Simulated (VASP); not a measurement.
Write the native input for VASP 6.6.1 that does the following.

```yaml
Task: single point
Functional: PBE
Potentials_or_basis: VASP PAW PBE potentials, release 64 (Na_pv, S, F)
Cutoff: 600 eV
k_mesh: 6 × 6 × 6
Occupations: gaussian, width 0.02 eV
Spin: no spin polarisation
Dipole_correction: no
Further_INCAR_settings: ALGO = Normal; EDIFF = 1e-06; NBANDS = 25
```

The structure of Na3SF lies in POSCAR:

```
Na3SF
1.0
    4.4968467395      0.0000000000      0.0000000000
    0.0000000000      4.4968467395      0.0000000000
    0.0000000000      0.0000000000      4.4968467395
Na S F
3 1 1
Direct
    0.0000000000      0.5000000000      0.5000000000
    0.5000000000      0.5000000000      0.0000000000
    0.5000000000      0.0000000000      0.5000000000
    0.0000000000      0.0000000000      0.0000000000
    0.5000000000      0.5000000000      0.5000000000
```

These files were run (other wordings do the same):

INCAR

```
  ALGO = Normal
  EDIFF = 1E-6
  ENCUT = 600
  GGA = PE
  GGA_COMPAT = False
  ISIF = 2
  ISMEAR = 0
  LASPH = True
  LCHARG = False
  LREAL = False
  LWAVE = False
  NBANDS = 25
  NELM = 120
  PREC = Accurate
  SIGMA = 0.02
```

KPOINTS

```
k-points
0
Gamma
  6 6 6
```

Potentials or basis: VASP PAW PBE potentials, release 64 (Na_pv, S, F).

The run is started by

```console
$ cat potpaw_PBE.64/Na_pv/POTCAR potpaw_PBE.64/S/POTCAR potpaw_PBE.64/F/POTCAR > POTCAR
$ mpirun -np 1 vasp_std > vasp.out
```

It gave:

```yaml
Pressure: -1.0 GPa
Band_gap_on_the_k_mesh: 2.22 eV (least direct gap 2.35 eV)
```

Wall time 32 s on 1 thread of Intel Xeon 8481C, on a shared host, peak memory 0.22 GiB.
